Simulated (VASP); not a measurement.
Runs of VASP 6.6.1 on Ba. The structure is that of space group P6/mmm (No. 191), or close to it. The cells are those of the table. This isn't the form of Ba at room conditions, which is bcc.

```csv
task,cell,cutoff (eV),gap on the mesh (eV),pressure (GPa)
single point,"a = 4.053, b = 4.053, c = 3.739 Å, angles 90.0, 90.0, 120.1°, 1 atom",520,none,0.7
relaxation of shape and atoms at fixed volume,"relaxed from a = 4.053, b = 4.053, c = 3.739 Å, angles 90.0, 90.0, 120.1°, 1 atom",600,none,0.7
single point,"a = 4.096, b = 4.096, c = 3.778 Å, angles 90.0, 90.0, 120.1°, 1 atom",520,none,0.4
single point,"a = 4.219, b = 4.219, c = 3.892 Å, angles 90.0, 90.0, 120.1°, 1 atom",520,none,-0.4
single point,"a = 4.178, b = 4.178, c = 3.855 Å, angles 90.0, 90.0, 120.1°, 1 atom",520,none,-0.1
single point,"a = 4.137, b = 4.137, c = 3.817 Å, angles 90.0, 90.0, 120.1°, 1 atom",520,none,(a)
```

Alike in all rows: level PBEsol; potentials or basis VASP PAW PBE potentials, release 64 (Ba_sv); no spin polarisation; k mesh 12 × 12 × 12; smearing gaussian 0.1 eV.

Q: Fill in the values left out.

A: (a) 0.1.

Caveats: the PAW data sets were made with another functional, which shifts forces and pressure a little; spin-orbit coupling is left out, which moves the levels of the heavy elements.

A k mesh can miss the band edges, and the runs leave out spin-orbit coupling on Ba.

A gap of «none» marks levels without a gap at the run's occupations.

Wall times: PBEsol single point (5 runs), 3.4 to 3.9 min each; PBEsol cell relaxation, 4.2 min. They ran on one MPI rank of Intel Xeon 8259CL. Launch command: `mpirun -np 1 vasp_std > vasp.out`. This isn't a like-for-like benchmark. The hosts were shared with other jobs.
